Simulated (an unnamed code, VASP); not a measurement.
# One calculation of Ba, two programs

File INCAR:

```
ALGO     = Fast           # electronic algorithm
EDIFF    = 1E-6           # SCF threshold, eV
ENCUT    = 520            # plane-wave cutoff, eV
GGA      = PS             # functional
ISIF     = 2              # what is computed and relaxed
ISMEAR   = 0              # smearing method
LASPH    = T              # aspherical terms in the spheres
LCHARG   = F              # write CHGCAR
LREAL    = F              # projectors in reciprocal space
LWAVE    = F              # write WAVECAR
NBANDS   = 17             # bands
NELM     = 80             # most SCF steps
PREC     = Accurate       # precision mode
SIGMA    = 0.15           # smearing width, eV
```

Contents of KPOINTS:

```
k-points
0
Gamma
  9 9 14
```

POSCAR

```
Ba
1.0
    6.7772952019      0.0000000000      0.0000000000
   -3.3886476010      5.8693098138      0.0000000000
    0.0000000000      0.0000000000      4.1658585113
Ba
2
Direct
    0.3333333333      0.6666666667      0.5000000000
    0.6666666667      0.3333333333      0.5000000000
```

Input for the unnamed code:

```yaml
crystal:
  lattice:
    - [6.7772952019, 0.0, 0.0]
    - [-3.388647601, 5.8693098138, 0.0]
    - [0.0, 0.0, 4.1658585113]
  atoms:
    - { symbol: Ba, position: [0.3333333333, 0.6666666667, 0.5] }
    - { symbol: Ba, position: [0.6666666667, 0.3333333333, 0.5] }
basis:
  ecutwfc: 420
kpoints:
  mp_grid: { grid: [9, 9, 14] }
hamiltonian:
  xc: pbesol
scf:
  occupations: { method: gaussian, width: 0.15 }
output:
  forces: true
  stress: true
  eigenvalues: true
```

Alike in both runs: task single point; functional PBEsol; k mesh 9 × 9 × 14; occupations gaussian, width 0.15 eV; no spin polarisation.

```csv
,VASP,unnamed code
version,VASP 6.6.1,unnamed code
potentials or method,"VASP PAW PBE potentials, release 64 (Ba_sv)","scalar-relativistic, plane waves, PAW"
plane-wave cutoff (eV),520,420
valence electrons in the cell,20,20
```

|  | VASP | unnamed code | unnamed code less VASP |
| --- | --- | --- | --- |
| gap on the k mesh at the Fermi level (eV) | none | none | - |
| pressure (GPa) | -0.2 | -0.3 | -0.06 |
| traceless stress, the component that is largest in VASP (GPa) | -1.38 | -1.38 | +0.004 |

VASP's potentials were made for PBE, not for PBEsol. A gap of «none» marks a metal or a gap that the smearing closes.

Neither program's run includes spin-orbit coupling.
